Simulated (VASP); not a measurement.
Input of a VASP 6.6.1 run:

Contents of INCAR:

```
SYSTEM = CrO2
PREC = Accurate
ENCUT = 520
EDIFF = 1E-6
ISMEAR = 0
SIGMA = 0.05
LREAL = .False.
LASPH = .True.
NELM = 150
ALGO = Normal
ISIF = 2
LWAVE = .False.
LCHARG = .False.
ISPIN = 2
MAGMOM = 2.33 2.33 -0.31 -0.31 -0.31 -0.31
LORBIT = 11
LMAXMIX = 4
LDAU = .True.
LDAUTYPE = 2
LDAUL = 2 -1
LDAUU = 3.7 0
LDAUJ = 0 0
LDAUPRINT = 1
GGA = PE
NBANDS = 37
```

The input KPOINTS:

```
Automatic mesh
0
Gamma
  6 6 8
  0 0 0
```

File POSCAR:

```
CrO2
1.0
    4.5128675250      0.0000000000      0.0000000000
    0.0000000000      4.5128675250      0.0000000000
    0.0000000000      0.0000000000      2.9863680438
Cr O
2 4
Direct
    0.0000000000      0.0000000000      0.0000000000
    0.5000000000      0.5000000000      0.5000000000
    0.3036620986      0.3036620986      0.0000000000
    0.1963379014      0.8036620986      0.5000000000
    0.6963379014      0.6963379014      0.0000000000
    0.8036620986      0.1963379014      0.5000000000
```

Potentials or basis: VASP PAW PBE potentials, release 64 (Cr_pv, O).

Run with:

```bash
$ cat potpaw_PBE.64/Cr_pv/POTCAR potpaw_PBE.64/O/POTCAR > POTCAR
$ mpirun -np 1 vasp_std > vasp.out
```

(1) Predict the pressure.

(2) Predict the largest force.

(3) What does it give for the site moments?

(4) Predict the net moment.

Answers

(1) -2.4 GPa.

(2) 0.174 eV/Å.

(3) Cr +2.49; O -0.24 μB.

(4) 4.00 μB per cell.

Time and hardware: the PBE+U single point behind this (6 atoms in its input) took 2.7 min of wall time on one MPI rank of Intel Xeon 8481C. The host was shared with other jobs.
